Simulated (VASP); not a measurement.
# Co (P6_3/mmc) in VASP: settings compared, part 2 of 2

VASP 6.6.1. Earlier steps stand in the parts before.

### 4 Single point, PBEsol+D3(BJ), collinear spin, ferromagnetic start

This run uses another cell than the first one, of 10.47 Å³/atom.

INCAR reads:

```
SYSTEM = Co
ALGO     = Normal         ! electronic algorithm
EDIFF    = 1E-6           ! SCF threshold, eV
ENCUT    = 520            ! plane-wave cutoff, eV
GGA      = PS             ! functional
ISIF     = 2              ! what is computed and relaxed
ISMEAR   = -1             ! smearing method
ISPIN    = 2              ! spin polarisation
IVDW     = 12             ! dispersion correction
LASPH    = .True.         ! aspherical terms in the spheres
LCHARG   = .False.        ! write CHGCAR
LMAXMIX  = 4              ! l up to which the mixer works
LORBIT   = 11             ! projections on sites
LREAL    = .False.        ! projectors in reciprocal space
LWAVE    = .False.        ! write WAVECAR
MAGMOM   = 2 2 2 2        ! initial moments
NBANDS   = 30             ! bands
NELM     = 150            ! most SCF steps
PREC     = Accurate       ! precision mode
SIGMA    = 0.05           ! smearing width, eV
```

KPOINTS reads:

```
k-points
0
Gamma
  12 12 4
  0 0 0
```

POSCAR reads:

```
Co
1.0
    2.4539803297      0.0000000000      0.0000000000
   -1.2269901649      2.1252093060      0.0000000000
    0.0000000000      0.0000000000      8.0339487160
Co
4
Direct
    0.6666666667      0.3333333333      0.7500000000
    0.0000000000      0.0000000000      0.5000000000
    0.3333333333      0.6666666667      0.2500000000
    0.0000000000      0.0000000000      0.0000000000
```

Potentials or basis: VASP PAW PBE potentials, release 64 (Co).

The run is started by

```
cat potpaw_PBE.64/Co/POTCAR > POTCAR
mpirun -np 1 vasp_std > vasp.out
```

OUTCAR:

```text
SYSTEM = Co
   EDIFF = 1E-6
   ENCUT = 520
   GGA = PS
   ISIF = 2
   ISMEAR = -1
   ISPIN = 2
   IVDW = 12
   LASPH = .True.
   LORBIT = 11
   LREAL = .False.
   NELM = 150
   PREC = Accurate
 IVDW          = 12

 ion  position               nearest neighbor table
   1  0.667  0.333  0.750-   2 2.46   4 2.46   2 2.46   4 2.46   2 2.46   4 2.46
   2  0.000  0.000  0.500-   1 2.46   3 2.46   1 2.46   3 2.46   1 2.46   3 2.46
   3  0.333  0.667  0.250-   2 2.46   4 2.46   2 2.46   4 2.46   2 2.46   4 2.46
   4  0.000  0.000  0.000-   1 2.46   3 2.46   1 2.46   3 2.46   1 2.46   3 2.46

  LATTYP: Found a hexagonal cell.
 ALAT       =     2.4539803297
 C/A-ratio  =     3.2738439745

[... 1819 lines left out ...]
    -1.226990165  2.125209306  0.000000000     0.000000000  0.470541888  0.000000000
     0.000000000  0.000000000  8.033948716     0.000000000  0.000000000  0.124471793

 POSITION                                       TOTAL-FORCE (eV/Angst)
 -----------------------------------------------------------------------------------
      1.22699      0.70840      6.02546         0.000000     -0.000000     -0.000000
      0.00000      0.00000      4.01697         0.000000      0.000000      0.000000
     -0.00000      1.41681      2.00849        -0.000000      0.000000     -0.000000
      0.00000      0.00000      0.00000         0.000000      0.000000      0.000000
 -----------------------------------------------------------------------------------
    total drift:                                0.000000     -0.000000      0.000000

  FREE ENERGIE OF THE ION-ELECTRON SYSTEM (eV)
  ---------------------------------------------------
  free  energy   TOTEN  =       -32.4886482328 eV

  energy  without entropy=      -32.4528721929  energy(sigma->0) =      -32.47076021

 total charge

# of ion       s       p       d       tot
------------------------------------------
    1        0.505   0.560   7.274   8.339
    2        0.506   0.556   7.282   8.343
    3        0.505   0.560   7.274   8.339
    4        0.506   0.556   7.282   8.343
--------------------------------------------------
tot          2.022   2.231  29.112  33.365

 magnetization (x)

# of ion       s       p       d       tot
------------------------------------------
    1       -0.013  -0.048   1.690   1.628
    2       -0.014  -0.045   1.668   1.609
    3       -0.013  -0.048   1.690   1.628
    4       -0.014  -0.045   1.668   1.609
--------------------------------------------------
tot         -0.054  -0.188   6.714   6.473
```

OSZICAR:

```text
N       E                     dE             d eps       ncg     rms          rms(c)
DAV:   1     0.237219577088E+03    0.23722E+03   -0.15570E+04  7000   0.164E+03
DAV:   2    -0.204925576625E+02   -0.25771E+03   -0.23972E+03  6840   0.311E+02
DAV:   3    -0.355589007139E+02   -0.15066E+02   -0.14223E+02  7644   0.102E+02
DAV:   4    -0.358321381730E+02   -0.27324E+00   -0.27282E+00  8460   0.134E+01
DAV:   5    -0.358430066379E+02   -0.10868E-01   -0.10868E-01  9344   0.209E+00    0.233E+01
DAV:   6    -0.316806986270E+02    0.41623E+01   -0.28229E+01  7628   0.791E+01    0.971E+00
DAV:   7    -0.314889157700E+02    0.19178E+00   -0.56507E+00  7866   0.420E+01    0.128E+01
DAV:   8    -0.316120855368E+02   -0.12317E+00   -0.63762E+00  7974   0.493E+01    0.127E+01
DAV:   9    -0.309353989552E+02    0.67669E+00   -0.16471E+00  8342   0.254E+01    0.246E+00
DAV:  10    -0.309145067898E+02    0.20892E-01   -0.13684E-01  8404   0.419E+00    0.858E-01
DAV:  11    -0.309116987149E+02    0.28081E-02   -0.11815E-02  8418   0.928E-01    0.440E-01
DAV:  12    -0.309116606416E+02    0.38073E-04   -0.12376E-03 10908   0.461E-01    0.164E-01
DAV:  13    -0.309119299551E+02   -0.26931E-03   -0.32709E-04  8388   0.214E-01    0.102E-01
DAV:  14    -0.309119120714E+02    0.17884E-04   -0.14151E-04  9804   0.226E-01    0.315E-02
DAV:  15    -0.309119184677E+02   -0.63963E-05   -0.19767E-05  8742   0.407E-02    0.327E-02
DAV:  16    -0.309119153053E+02    0.31624E-05   -0.15276E-05  7404   0.824E-02    0.466E-03
DAV:  17    -0.309119158040E+02   -0.49864E-06   -0.10007E-06  3956   0.853E-03
   1 F= -.32488648E+02 E0= -.32470760E+02  d E =-.357760E-01  mag=     6.4462
```

It took 84 s on 1 thread of Intel Xeon 6975P-C (Granite Rapids), shared host; peak memory 0.23 GiB.

Results:

```yaml
Free_energy: -32.4886 eV
Pressure: -8.4 GPa
Net_moment: 6.45 μB per cell
Site_moments: Co +1.63, +1.61 (each value once) μB
Valence_electrons_inside_the_program's_atomic_spheres: Co 8.34
Dispersion_energy_per_atom: -0.394 eV
```

Levels at points of the mesh, in eV from the Fermi level:
Spin up:
| k point | band 18 | band 19 | band 20 | band 21 | band 22 | band 23 | band 24 | band 25 | band 26 | band 27 |
| --- | --- | --- | --- | --- | --- | --- | --- | --- | --- | --- |
| (0.00, 0.00, 0.00) | -1.45 | -1.45 | -1.13 | -1.13 | -0.73 | -0.73 | -0.37 | 6.42 | 15.00 | 15.01 |
| (0.50, 0.00, 0.00) | -0.48 | -0.47 | -0.45 | 0.23 | 1.35 | 2.57 | 3.19 | 7.21 | 7.24 | 10.56 |
| (0.00, 0.00, 0.50) | -1.61 | -1.61 | -1.61 | -0.90 | -0.90 | -0.90 | -0.90 | 9.42 | 9.42 | 21.08 |
| (0.50, 0.00, 0.50) | -0.61 | -0.49 | -0.49 | 1.29 | 1.29 | 2.87 | 2.87 | 7.54 | 7.54 | 9.52 |
Spin down:
```csv
k point,band 10,band 11,band 12,band 13,band 14,band 15,band 16,band 17,band 18,band 19
"(0.00, 0.00, 0.00)",-1.18,-1.18,-0.89,-0.89,-0.84,-0.84,-0.32,0.04,0.04,0.40
"(0.50, 0.00, 0.00)",-1.19,-0.85,-0.11,-0.08,0.54,1.23,1.24,1.25,1.29,1.35
"(0.00, 0.00, 0.50)",-1.10,-1.10,-1.10,-0.98,-0.98,-0.98,-0.98,0.23,0.23,0.23
"(0.50, 0.00, 0.50)",-0.89,-0.88,-0.88,-0.24,-0.24,0.83,0.83,1.25,1.25,1.36
```

Caveat: the cell stands under tension; the PAW data sets were made with another functional, which shifts forces and pressure a little.

### 5 Single point, revPBE, collinear spin, ferromagnetic start

This run uses another cell than the first one, of 10.47 Å³/atom.

INCAR reads:

```
PREC = Accurate ; ENCUT = 520
EDIFF = 1E-6 ; ISMEAR = -1
SIGMA = 0.05 ; LREAL = F
LASPH = T ; NELM = 150
ALGO = Fast ; ISIF = 2
LWAVE = F ; LCHARG = T
ISPIN = 2 ; MAGMOM = 2 2 2 2
LORBIT = 11 ; LMAXMIX = 4
GGA = RE ; LELF = T
LVHAR = T ; NBANDS = 30
```

KPOINTS reads:

```
Automatic mesh
0
Gamma
  12 12 4
```

POSCAR is that of step 4.

Potentials or basis: VASP PAW PBE potentials, release 64 (Co).

The run is started by

```
cat potpaw_PBE.64/Co/POTCAR > POTCAR
mpirun -np 1 vasp_std > vasp.out
```

OUTCAR:

```text
PREC = Accurate
   ENCUT = 520
   EDIFF = 1E-6
   ISMEAR = -1
   LREAL = F
   LASPH = T
   NELM = 150
   ISIF = 2
   ISPIN = 2
   LORBIT = 11
   GGA = RE

 ion  position               nearest neighbor table
   1  0.667  0.333  0.750-   2 2.46   4 2.46   2 2.46   4 2.46   2 2.46   4 2.46
   2  0.000  0.000  0.500-   1 2.46   3 2.46   1 2.46   3 2.46   1 2.46   3 2.46
   3  0.333  0.667  0.250-   2 2.46   4 2.46   2 2.46   4 2.46   2 2.46   4 2.46
   4  0.000  0.000  0.000-   1 2.46   3 2.46   1 2.46   3 2.46   1 2.46   3 2.46

  LATTYP: Found a hexagonal cell.
 ALAT       =     2.4539803297
 C/A-ratio  =     3.2738439745

  Lattice vectors:

 A1 = (   2.4539803297,   0.0000000000,   0.0000000000)
 A2 = (  -1.2269901649,   2.1252093060,   0.0000000000)
 A3 = (   0.0000000000,   0.0000000000,   8.0339487160)

Analysis of symmetry for initial positions (statically):
=====================================================================
 Subroutine PRICEL returns:
 Original cell was already a primitive cell.

 Routine SETGRP: Setting up the symmetry group for a
 hexagonal supercell.

 Subroutine GETGRP returns: Found 24 space group operations
 (whereof 12 operations were pure point group operations)
 out of a pool of 24 trial point group operations.

The static configuration has the point symmetry D_3d.
 The point group associated with its full space group is D_6h.

Analysis of symmetry for dynamics (positions and initial velocities):
=====================================================================
 Subroutine PRICEL returns:
 Original cell was already a primitive cell.

 Routine SETGRP: Setting up the symmetry group for a
 hexagonal supercell.

 Subroutine GETGRP returns: Found 24 space group operations
 (whereof 12 operations were pure point group operations)
 out of a pool of 24 trial point group operations.

The dynamic configuration has the point symmetry D_3d.
 The point group associated with its full space group is D_6h.

Analysis of structural, dynamic, and magnetic symmetry:
=====================================================================
 Subroutine PRICEL returns:
 Original cell was already a primitive cell.

 Routine SETGRP: Setting up the symmetry group for a
 hexagonal supercell.

 Subroutine GETGRP returns: Found 24 space group operations
 (whereof 12 operations were pure point group operations)
 out of a pool of 24 trial point group operations.

The overall configuration has the point symmetry D_3d.
 The point group associated with its full space group is D_6h.

 Subroutine INISYM returns: Found 24 space group operations
 (whereof 12 operations are pure point group operations),
 and found     1 'primitive' translations

----------------------------------------------------------------------------------------

                                     Primitive cell

  volume of cell :      41.8988

  direct lattice vectors                    reciprocal lattice vectors
     2.453980330  0.000000000  0.000000000     0.407501229  0.235270944  0.000000000
    -1.226990165  2.125209306  0.000000000     0.000000000  0.470541888  0.000000000
     0.000000000  0.000000000  8.033948716     0.000000000  0.000000000  0.124471793

  length of vectors
     2.453980330  2.453980330  8.033948716     0.470541888  0.470541888  0.124471793
[... 78 lines left out ...]
   ICHARG =      2    charge: 1-file 2-atom 10-const
   ISPIN  =      2    spin polarized calculation?
   LNONCOLLINEAR =      F non collinear calculations
   LSORBIT =      F    spin-orbit coupling
   LASPH  =      T    aspherical Exc in radial PAW
   ENCUT  =  520.0 eV  38.22 Ry    6.18 a.u.   4.56  4.56 14.94*2*pi/ulx,y,z
   NELM   =    150;   NELMIN=  2; NELMDL= -5     # of ELM steps
   EDIFF  = 0.1E-05   stopping-criterion for ELM
   LREAL  =      F    real-space projection
   EDIFFG = 0.1E-04   stopping-criterion for IOM
   NSW    =      0    number of steps for IOM
   IBRION =     -1    ionic relax: 0-MD 1-quasi-New 2-CG
   NFREE  =      0    steps in history (QN), initial steepest desc. (CG)
   ISIF   =      2    stress and relaxation
   ISYM   =      2    0-nonsym 1-usesym 2-fastsym
   POTIM  = 0.5000    time-step for ionic-motion
   TEBEG  =    0.0;   TEEND  =   0.0 temperature during run
   PSTRESS=    0.0 pullay stress
   NELECT =      36.0000    total number of electrons
   NUPDOWN=      -1.0000    fix difference up-down
   EMIN   =  10.00;   EMAX   =-10.00  energy-range for DOS
   EFERMI =   0.00;   METHOD = LEGACY
   ISMEAR =    -1;   SIGMA  =   0.05  broadening in eV -4-tet -1-fermi 0-gaus
   EFERMI_NEDOS =   21; number of points for ismear=-14 and -15
   IALGO  =     68    algorithm
   IMIX   =      4    mixing-type and parameters
     AMIX     =   0.40;   BMIX     =  1.00
     AMIX_MAG =   1.60;   BMIX_MAG =  1.00
  volume/ion in A,a.u.               =      10.47        70.69
  Fermi-wavevector in a.u.,A,eV,Ry     =   1.556354  2.941083 32.956545  2.422238
  Thomas-Fermi vector in A             =   2.660162
   LORBIT       =     11    0 simple, 1 ext, 2 COOP (PROOUT), +10 PAW based schemes
   GGA     = RE    functional components
   LHFCALC =     F    Hartree Fock is set to
   AEXX    =    0.0000 exact exchange contribution
   IVDW    =     0    specifies the selected vdW correction
   LEPSILON=     F    determine dielectric tensor
   LRPA    =     F    only Hartree local field effects (RPA)
 spin polarized calculation
 RMM-DIIS sequential band-by-band and
  energy-cutoff  :      520.00
  volume of cell :       41.90
 maximum number of plane-waves:      1151
   NGX =  9   NGY =  9   NGZ = 29

 number of electron      35.9999953 magnetization       6.5270215

 Free energy of the ion-electron system (eV)
  ---------------------------------------------------
  ext. energy  EPLUGINS =         0.00000000
  ---------------------------------------------------
  free energy    TOTEN  =       -26.39368729 eV

  energy without entropy =      -26.35964942  energy(sigma->0) =      -26.37666835

 E-fermi :  10.9290     XC(G=0): -13.5345

 val. band max:       10.9245858792   @ k =   0.1667   0.1667   0.0000
 cond. band min:      10.9310676325   @ k =   0.2500   0.0833   0.2500
 fundamental gap:      0.0064817533
 Fermi energy:        10.9290061820

 spin component 1

 k-point     1 :       0.0000    0.0000    0.0000
  band No.  band energies     occupation
      1       1.7559      1.00000
      2       3.9969      1.00000
      3       4.0245      1.00000
      4       5.5553      1.00000
      5       7.7945      1.00000
      6       7.8301      1.00000
[... 781 lines left out ...]
     29      25.9362      0.00000
     30      26.7909      0.00000

 [... further k-points ...]

 spin component 2

 k-point     1 :       0.0000    0.0000    0.0000
  band No.  band energies     occupation
      1       1.7415      1.00000
      2       4.0712      1.00000
      3       4.0738      1.00000
      4       6.4802      1.00000
      5       9.1397      1.00000
      6       9.2056      1.00000
[... 781 lines left out ...]
     29      26.2912      0.00000
     30      27.1757      0.00000

 [... further k-points ...]
[... 5 lines left out ...]
  --------------------------------------------------------------------------------------
  -------------------------------------------------------------------------------------
  Total        3.7612805      3.7612805      2.7121390     -0.0000000      0.0000000      0.0000000
  in kB      143.8283392    143.8283393    103.7100132     -0.0000000      0.0000000      0.0000000
  external PRESSURE =     130.4555639 kB  Pullay stress =       0.0000000 kB

 VOLUME and BASIS-vectors are now :
 -----------------------------------------------------------------------------
  energy-cutoff  :      520.00
  volume of cell :       41.90
      direct lattice vectors                 reciprocal lattice vectors
     2.453980330  0.000000000  0.000000000     0.407501229  0.235270944  0.000000000
    -1.226990165  2.125209306  0.000000000     0.000000000  0.470541888  0.000000000
     0.000000000  0.000000000  8.033948716     0.000000000  0.000000000  0.124471793

 POSITION                                       TOTAL-FORCE (eV/Angst)
 -----------------------------------------------------------------------------------
      1.22699      0.70840      6.02546         0.000000     -0.000000      0.000000
      0.00000      0.00000      4.01697        -0.000000      0.000000     -0.000000
     -0.00000      1.41681      2.00849        -0.000000      0.000000     -0.000000
      0.00000      0.00000      0.00000        -0.000000      0.000000     -0.000000
 -----------------------------------------------------------------------------------
    total drift:                                0.000000     -0.000000      0.000000

  FREE ENERGIE OF THE ION-ELECTRON SYSTEM (eV)
  ---------------------------------------------------
  free  energy   TOTEN  =       -26.3936872919 eV

  energy  without entropy=      -26.3596494164  energy(sigma->0) =      -26.37666835

 total charge

# of ion       s       p       d       tot
------------------------------------------
    1        0.507   0.558   7.276   8.342
    2        0.508   0.554   7.285   8.347
    3        0.507   0.558   7.276   8.342
    4        0.508   0.554   7.285   8.347
--------------------------------------------------
tot          2.030   2.225  29.122  33.377

 magnetization (x)

# of ion       s       p       d       tot
------------------------------------------
    1       -0.014  -0.055   1.724   1.655
    2       -0.014  -0.052   1.700   1.634
    3       -0.014  -0.055   1.724   1.655
    4       -0.014  -0.052   1.700   1.634
--------------------------------------------------
tot         -0.056  -0.213   6.848   6.578
```

OSZICAR:

```text
N       E                     dE             d eps       ncg     rms          rms(c)
DAV:   1     0.241034106033E+03    0.24103E+03   -0.15628E+04  7000   0.164E+03
DAV:   2    -0.149208310373E+02   -0.25595E+03   -0.23816E+03  6840   0.311E+02
DAV:   3    -0.298914984589E+02   -0.14971E+02   -0.14123E+02  7620   0.101E+02
DAV:   4    -0.301632684192E+02   -0.27177E+00   -0.27136E+00  8388   0.134E+01
DAV:   5    -0.301740226336E+02   -0.10754E-01   -0.10753E-01  9314   0.208E+00    0.216E+01
RMM:   6    -0.269487458222E+02    0.32253E+01   -0.22476E+01  7474   0.482E+01    0.978E+00
RMM:   7    -0.268427860048E+02    0.10596E+00   -0.30154E+00  7352   0.195E+01    0.112E+01
RMM:   8    -0.273402588645E+02   -0.49747E+00   -0.87495E-01  7425   0.873E+00    0.149E+01
RMM:   9    -0.264116123945E+02    0.92865E+00   -0.36805E-01  7415   0.610E+00    0.275E+00
RMM:  10    -0.263924857975E+02    0.19127E-01   -0.58567E-02  7997   0.152E+00    0.691E-01
RMM:  11    -0.263923774284E+02    0.10837E-03   -0.10844E-02  8726   0.693E-01    0.283E-01
RMM:  12    -0.263934042098E+02   -0.10268E-02   -0.19321E-03  9231   0.244E-01    0.169E-01
RMM:  13    -0.263936579938E+02   -0.25378E-03   -0.55089E-04  8340   0.153E-01    0.512E-02
RMM:  14    -0.263937028985E+02   -0.44905E-04   -0.23178E-04  9941   0.721E-02    0.795E-02
RMM:  15    -0.263936919194E+02    0.10979E-04   -0.28978E-05  9193   0.302E-02    0.419E-02
RMM:  16    -0.263936850322E+02    0.68872E-05   -0.89391E-06  8190   0.172E-02    0.111E-02
RMM:  17    -0.263936871411E+02   -0.21089E-05   -0.23250E-06  5307   0.104E-02    0.521E-03
RMM:  18    -0.263936872919E+02   -0.15084E-06   -0.92812E-07  4118   0.777E-03
   1 F= -.26393687E+02 E0= -.26376668E+02  d E =-.340379E-01  mag=     6.5268
```

Wall time 79 s (1 thread of Intel Xeon 6975P-C (Granite Rapids), shared host); peak memory 0.23 GiB.

Results:

* Free energy: -26.3937 eV
* Pressure: 13.0 GPa
* Net moment: 6.53 μB per cell
* Site moments: Co +1.66, +1.63 (each value once) μB
* Valence electrons inside the program's atomic spheres: Co 8.34, 8.35 (each value once)

Stress tensor (GPa, compression positive):
```
14.38  0.00  0.00
 0.00 14.38  0.00
 0.00  0.00 10.37
```

Caveat: the cell stands under pressure; the PAW data sets were made with another functional, which shifts forces and pressure a little.

### 6 Overview

```tsv
task	level	cell	cutoff (eV)	gap on the mesh (eV)	pressure (GPa)	moment (μB)
single point	BLYP+D3(BJ)	a = 2.471, b = 2.471, c = 8.088 Å, angles 90.0, 90.0, 120.0°, 4 atoms	520	none	-1.9	6.38
relaxation of cell and atoms	PBE	relaxed to 2 GPa from a = 2.471, b = 2.471, c = 8.088 Å, angles 90.0, 90.0, 120.0°, 4 atoms	600	none	2.1	6.60
single point	PBEsol+D3(BJ)	a = 2.454, b = 2.454, c = 8.034 Å, angles 90.0, 90.0, 120.0°, 4 atoms	520	none	-8.4	6.45
single point	revPBE	a = 2.454, b = 2.454, c = 8.034 Å, angles 90.0, 90.0, 120.0°, 4 atoms	520	none	13.0	6.53
```

Alike in all rows: potentials or basis VASP PAW PBE potentials, release 64 (Co); spin collinear, ferromagnetic start; k mesh 12 × 12 × 4; smearing fermi-dirac 0.05 eV.

Caveats: the PAW data sets were made with another functional, which shifts forces and pressure a little (at least some runs); the cell is relaxed towards a set pressure, so the run minimises the enthalpy, not the energy (at least some runs); the cell stands under tension (at least some runs); the cell stands under pressure (at least some runs).

Total energies depend on the potentials used, so only differences within one code and one set of settings carry meaning.
